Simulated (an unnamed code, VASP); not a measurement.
**One calculation of AlNi, two programs**

INCAR

```
SYSTEM = AlNi
ALGO = Fast
EDIFF = 1E-6
ENCUT = 520
GGA = PE
ISIF = 2
ISMEAR = 0
LASPH = .True.
LCHARG = .False.
LREAL = .False.
LWAVE = .False.
NBANDS = 14
NELM = 60
PREC = Accurate
SIGMA = 0.15
```

KPOINTS

```
k-points
0
Gamma
  16 16 16
  0 0 0
```

The input POSCAR:

```
AlNi
1.0
    2.0766483773     -2.0766140125      0.0000000000
    2.0766483773      2.0766140125      0.0000000000
    0.0000000000      0.0000000000      2.8231000000
Al Ni
1 1
Direct
    0.0000000000      0.0000000000      0.0000000000
    0.5000000000      0.5000000000      0.5000000000
```

Input for the unnamed code:

```yaml
crystal:
  lattice:
    - [2.0766483773, -2.0766140125, 0.0]
    - [2.0766483773, 2.0766140125, 0.0]
    - [0.0, 0.0, 2.8231]
  atoms:
    - { symbol: Al, position: [0.0, 0.0, 0.0] }
    - { symbol: Ni, position: [0.5, 0.5, 0.5] }
basis:
  ecutwfc: 520.0
kpoints:
  mp_grid: { grid: [16, 16, 16] }
hamiltonian:
  xc: pbe
  pseudopotentials: { kind: paw, paw: { folder: soft_1 } }
scf:
  occupations: { method: gaussian, width: 0.15 }
output:
  forces: true
  stress: true
  eigenvalues: true
```

Alike in both runs: task single point; functional PBE; k mesh 16 × 16 × 16; occupations gaussian, width 0.15 eV; no spin polarisation.

|  | VASP | unnamed code |
| --- | --- | --- |
| version | VASP 6.6.1 | unnamed code |
| potentials or method | VASP PAW PBE potentials, release 64 (Al, Ni) | scalar-relativistic, plane waves, PAW |
| plane-wave cutoff (eV) | 520 | 520 |
| valence electrons in the cell | 13 | 21 |

VASP gave:

```
gap on the k mesh at the Fermi level (eV)                     : none
pressure (GPa)                                                : -0.9
traceless stress, the component that is largest in VASP (GPa) : 2.27
```

Q: What did the unnamed code give for the same quantities?

A: gap on the k mesh at the Fermi level (eV): none; pressure (GPa): -0.8; traceless stress, the component that is largest in VASP (GPa): 2.21.

A gap of «none» marks a metal or a gap that the smearing closes. VASP's potentials hold 13 valence electrons a cell and the unnamed code's 21, so a difference there can come from the potentials and not from the codes. The unnamed code's warnings: near symmetry operations not taken.

Cost of the runs:

- unnamed code: 18 s of wall time on 2 threads of an Arm Neoverse N1, started by `dft run input.yaml --threads 2 --pin off --max-ram 4096MiB --backend cpu --events-out ev --progress --plain --runs-dir out`.

Each time is that of a single run on a shared host, so it is rough. A run may also have computed things that aren't shown. The unnamed code was a development build.
